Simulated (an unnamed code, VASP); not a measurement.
**Ti2O in VASP and in the unnamed code**

File POSCAR:

```
Ti2O
1.0
    2.9193980238      0.0000000000      0.0000000000
   -1.4596990119      2.5282728524      0.0000000000
    0.0000000000      0.0000000000      4.7130000000
Ti O
2 1
Direct
    0.6666666667      0.3333333333      0.2787400000
    0.3333333333      0.6666666667      0.7212600000
    0.0000000000      0.0000000000      0.0000000000
```

Contents of INCAR.step1:

```
SYSTEM = Ti2O
ALGO = Normal
EDIFF = 1E-5
ENCUT = 660
GGA = PE
GGA_COMPAT = .False.
ISMEAR = 1
LASPH = .True.
LCHARG = .False.
LREAL = .False.
LWAVE = .True.
NBANDS = 22
NELM = 120
PREC = Accurate
SIGMA = 0.5
```

File INCAR.step2:

```
SYSTEM = Ti2O
ALGO = Normal
EDIFF = 1E-6
ENCUT = 660
GGA_COMPAT = .False.
ISIF = 2
ISMEAR = 1
ISTART = 1
LASPH = .True.
LCHARG = .False.
LMIXTAU = .True.
LREAL = .False.
LWAVE = .False.
METAGGA = R2SCAN
NBANDS = 22
NELM = 120
PREC = Accurate
SIGMA = 0.5
```

KPOINTS

```
k-points
0
Gamma
  18 18 10
  0 0 0
```

Input for the unnamed code:

```yaml
crystal:
  lattice:
    - [2.9193980238, 0.0, 0.0]
    - [-1.4596990119, 2.5282728524, 0.0]
    - [0.0, 0.0, 4.713]
  atoms:
    - { symbol: Ti, position: [0.6666666667, 0.3333333333, 0.27874] }
    - { symbol: Ti, position: [0.3333333333, 0.6666666667, 0.72126] }
    - { symbol: O, position: [0.0, 0.0, 0.0] }
basis:
  ecutwfc: 500
kpoints:
  mp_grid: { grid: [18, 18, 10] }
hamiltonian:
  xc: r2scan
scf:
  occupations: { method: methfessel_paxton, width: 0.5 }
output:
  forces: true
  stress: true
  eigenvalues: true
```

Alike in both runs: task single point; functional r2SCAN; k mesh 18 × 18 × 10; occupations methfessel-paxton of order 1, width 0.5 eV; no spin polarisation.

```csv
,VASP,unnamed code
version,VASP 6.6.1,unnamed code
potentials or method,"VASP PAW PBE potentials, release 64 (Ti_sv, O)","scalar-relativistic, plane waves, PAW"
plane-wave cutoff (eV),660,500
valence electrons in the cell,30,30
```

|  | VASP | unnamed code | unnamed code less VASP |
| --- | --- | --- | --- |
| gap on the k mesh at the Fermi level (eV) | none | none | - |
| pressure (GPa) | 9.9 | 8.9 | -0.97 |
| traceless stress, the component that is largest in VASP (GPa) | 5.33 | 5.28 | -0.052 |
| rms of the force components (eV/Å) | 0.476 | 0.495 | +0.0195 |

VASP's potentials were made for PBE, not for r2SCAN. Atom by atom the forces differ by 0.019 eV/Å (rms over components). A gap of «none» marks a metal or a gap that the smearing closes. The functional is the same, so the differences come from potentials, cutoffs and numerics.

Cost of the runs:

|  | VASP | unnamed code |
| --- | --- | --- |
| wall time | not given | 58 s |
| run on | 1 core | 1 thread |
| processor | Intel Xeon Platinum 8259CL (Skylake/Cascade Lake) | Intel Xeon at 2.5 GHz (Skylake/Cascade Lake) |
| launch command | `mpirun -np 1 vasp_std > vasp.out` | `dft run input.yaml --threads 1 --pin off --max-ram 2560MiB --backend cpu --events-out ev --progress --plain --runs-dir out` |

Each run was timed once on a shared host, so it is rough. A run may also have computed things that aren't shown. The unnamed code was a development build. These times show the scale of the cost.
